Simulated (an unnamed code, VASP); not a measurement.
# Two plane-wave programs on TiN

The input INCAR:

```
SYSTEM = TiN
PREC     = Accurate       ! precision mode
ENCUT    = 520            ! plane-wave cutoff, eV
EDIFF    = 1E-6           ! SCF threshold, eV
ISMEAR   = 0              ! smearing method
SIGMA    = 0.1            ! smearing width, eV
LREAL    = .FALSE.        ! projectors in reciprocal space
LASPH    = .TRUE.         ! aspherical terms in the spheres
NELM     = 100            ! most SCF steps
ALGO     = Normal         ! electronic algorithm
ISIF     = 2              ! what is computed and relaxed
LWAVE    = .FALSE.        ! write WAVECAR
LCHARG   = .FALSE.        ! write CHGCAR
GGA      = CA             ! functional
NBANDS   = 16             ! bands
```

KPOINTS

```
Automatic mesh
0
G
  8 8 8
  0 0 0
```

POSCAR

```
TiN
1.0
    0.0000000000      2.1206234500      2.1206234500
    2.1206234500      0.0000000000      2.1206234500
    2.1206234500      2.1206234500      0.0000000000
Ti N
1 1
Direct
    0.0000000000      0.0000000000      0.0000000000
    0.5000000000      0.5000000000      0.5000000000
```

Input for the unnamed code:

```yaml
crystal:
  lattice:
    - [0.0, 2.12062345, 2.12062345]
    - [2.12062345, 0.0, 2.12062345]
    - [2.12062345, 2.12062345, 0.0]
  atoms:
    - { symbol: Ti, position: [0.0, 0.0, 0.0] }
    - { symbol: "N", position: [0.5, 0.5, 0.5] }
basis:
  ecutwfc: 600.0
kpoints:
  mp_grid: { grid: [8, 8, 8] }
hamiltonian:
  xc: lda
  pseudopotentials: { kind: paw, paw: { folder: soft_1 } }
scf:
  occupations: { method: gaussian, width: 0.1 }
output:
  forces: true
  stress: true
  eigenvalues: true
```

Alike in both runs: task single point; functional LDA; k mesh 8 × 8 × 8; occupations gaussian, width 0.1 eV; no spin polarisation.

|  | VASP | unnamed code |
| --- | --- | --- |
| version | VASP 6.6.1 | unnamed code |
| potentials or method | VASP PAW LDA potentials, release 64 (Ti_sv, N), cutoff 520 eV | scalar-relativistic, plane waves, PAW |
| valence electrons in the cell | 17 | 17 |

|  | VASP | unnamed code | unnamed code less VASP |
| --- | --- | --- | --- |
| gap on the k mesh at the Fermi level (eV) | none | none | - |
| pressure (GPa) | -13.2 | -14.1 | -0.88 |

LDA's correlation is that of Perdew and Zunger in VASP and of Perdew and Wang (1992) in the unnamed code. A gap of «none» marks a metal or a gap that the smearing closes.

Time and hardware:

|  | unnamed code | VASP |
| --- | --- | --- |
| wall time | 0.44 s | not given |
| run on | 4 threads | 1 core |
| processor | Arm Neoverse V1 | AMD EPYC 7R13 |
| launch command | `dft run input.yaml --threads 4 --pin off --max-ram 10240MiB --backend cpu --events-out ev --progress --plain --runs-dir out` | `mpirun -np 1 vasp_std > vasp.out` |

Each time is that of a single run on a host shared with other jobs, which can slow it. A run may also have computed things that aren't shown. The unnamed code was a development build.
